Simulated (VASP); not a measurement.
Wanted: the native input for a VASP 6.6.1 run.

```
Task                   : single point
Functional             : LDA
Potentials or basis    : VASP PAW LDA potentials, release 64 (As, Pa)
Cutoff                 : 520 eV
k mesh                 : 4 × 4 × 4, shifted
Occupations            : gaussian, width 0.017 eV
Spin                   : no spin polarisation
Dipole correction      : no
Further INCAR settings : ALGO = Fast; EDIFF = 1e-06; NBANDS = 32
```

The structure of PaAs2 lies in POSCAR:

```
PaAs2
1.0
    5.1910030000      0.1454080000      0.6251870000
    0.4751790000      4.9084150000      1.4733240000
    0.7031870000     -0.6494440000      5.0032550000
As Pa
4 2
Direct
    0.0671120000      0.1982520000      0.0499190000
    0.6969200000      0.5421690000      0.3733350000
    0.4212430000      0.1338080000      0.4420770000
    0.4198040000      0.4941480000      0.9067570000
    0.1549380000      0.6755650000      0.4632190000
    0.6582710000      0.9575530000      0.9139090000
```

One way to write it, as run:

INCAR

```
SYSTEM = PaAs2
ALGO     = Fast           ! electronic algorithm
EDIFF    = 1E-6           ! SCF threshold, eV
ENCUT    = 520            ! plane-wave cutoff, eV
GGA      = CA             ! functional
ISIF     = 2              ! what is computed and relaxed
ISMEAR   = 0              ! smearing method
LASPH    = .TRUE.         ! aspherical terms in the spheres
LCHARG   = .FALSE.        ! write CHGCAR
LREAL    = .FALSE.        ! projectors in reciprocal space
LWAVE    = .FALSE.        ! write WAVECAR
NBANDS   = 32             ! bands
NELM     = 80             ! most SCF steps
PREC     = Accurate       ! precision mode
SIGMA    = 0.017          ! smearing width, eV
```

KPOINTS

```
Automatic mesh
0
Gamma
  4 4 4
  0 0 0.5
```

Potentials or basis: VASP PAW LDA potentials, release 64 (As, Pa).

Run with:

```sh
$ cat potpaw_LDA.64/As/POTCAR potpaw_LDA.64/Pa/POTCAR > POTCAR
$ mpirun -np 1 vasp_std > vasp.out
```

It gave:

* Pressure: 1.5 GPa
* Largest force: 1.766 eV/Å
* Band gap on the k mesh: zero (bands 23 and 24 overlap by 0.16 eV)

Caveat: spin-orbit coupling is left out, which moves the levels of the heavy elements.

Run time: 7.4 min on 1 thread of AMD EPYC 7R43 64-Core Processor (Zen 3) (shared host), peak memory 0.25 GiB.
